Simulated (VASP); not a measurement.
A run of VASP 6.6.1 is set up as follows.

INCAR

```
SYSTEM = Al
PREC     = Accurate       ! precision mode
ENCUT    = 400            ! plane-wave cutoff, eV
EDIFF    = 1E-6           ! SCF threshold, eV
ISMEAR   = 1              ! smearing method
SIGMA    = 0.1            ! smearing width, eV
LREAL    = .False.        ! projectors in reciprocal space
LASPH    = .True.         ! aspherical terms in the spheres
NELM     = 120            ! most SCF steps
ALGO     = Normal         ! electronic algorithm
ISIF     = 2              ! what is computed and relaxed
LWAVE    = .False.        ! write WAVECAR
LCHARG   = .True.         ! write CHGCAR
LDIPOL   = .True.       
IDIPOL   = 3            
DIPOL    = 0.5 0.5 0.664
GGA      = PS             ! functional
LELF     = .True.         ! ELF
LVHAR    = .True.       
LVACPOTAV= .True.       
NBANDS   = 14             ! bands
GGA_COMPAT= .False.      
NELMDL   = -8
```

The input KPOINTS:

```
regular mesh
0
Gamma
  15 15 1
  0 0 0
```

File POSCAR:

```
Al
1.0
    2.9725983192      0.0000000288      0.0000000000
   -1.4862991846      2.5743456453      0.0000000000
    0.0000000000      0.0000000000     28.6101318112
Al
4
Direct
    0.0000000000      0.0000000000      0.5494695382
    0.6666666667      0.3333333333      0.6260113719
    0.3333333333      0.6666666667      0.7022544648
    0.0000000000      0.0000000000      0.7798801146
```

Potentials or basis: VASP PAW PBE potentials, release 64 (Al).

Run with:

```console
$ cat potpaw_PBE.64/Al/POTCAR > POTCAR
$ mpirun -np 1 vasp_std > vasp.out
```

(1) Estimate the largest force.

(2) Estimate the band gap on the k mesh.

Answers

(1) 0.200 eV/Å.

(2) zero (bands 6 and 7 overlap by 2.18 eV).

Caveat: the PAW data sets were made with another functional, which shifts forces and pressure a little.

Run time: the PBEsol single point behind this (4 atoms in its input) took 2.1 min of wall time on one MPI rank of Intel Xeon (Emerald Rapids). The host was shared with other jobs, which can slow a run.
